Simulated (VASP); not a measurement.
Ga3Ir2, 5 atoms in the cell. It takes space group Pm-3m (No. 221, cubic). The conventional cell has a = 4.686 Å, b = 4.686 Å, c = 4.686 Å, α = 90.00°, β = 90.00°, γ = 90.00°. Within 3.1 Å of Ga (site symmetry 4/mmm) lie 2 Ir at 2.34 Å. Within 3.1 Å of Ir (site symmetry m-3m) lie 6 Ga at 2.34 Å. Within 4.4 Å of Ir (site symmetry m-3m) lie 12 Ga at 3.31 Å and 8 Ir at 4.06 Å. The cell was generated, and may not be a known phase.

```yaml
Program: VASP 6.6.1
Task: single point
Functional: PBE
Potentials_or_basis: VASP PAW PBE potentials, release 64 (Ga_d, Ir)
Cutoff: 520 eV
k_mesh: 8 × 8 × 8
Occupations: gaussian, width 0.1 eV
Spin: no spin polarisation
Dipole_correction: no
Further_INCAR_settings: ALGO = Fast; EDIFF = 1e-07; NBANDS = 36
```

Potentials or basis: VASP PAW PBE potentials, release 64 (Ga_d, Ir).

The run is started by

```bash
$ cat potpaw_PBE.64/Ga_d/POTCAR potpaw_PBE.64/Ir/POTCAR > POTCAR
$ mpirun -np 1 vasp_std > vasp.out
```

Hardware: 1 thread of Intel(R) Xeon(R) Platinum 8375C CPU @ 2.90GHz (Ice Lake), with other jobs on the host.

How long does it take, and how much memory?

Wall time 3.4 min on 1 thread of Intel(R) Xeon(R) Platinum 8375C CPU @ 2.90GHz (Ice Lake) (shared host), peak memory 0.27 GiB. Counts: scf iterations 20, k points 35.
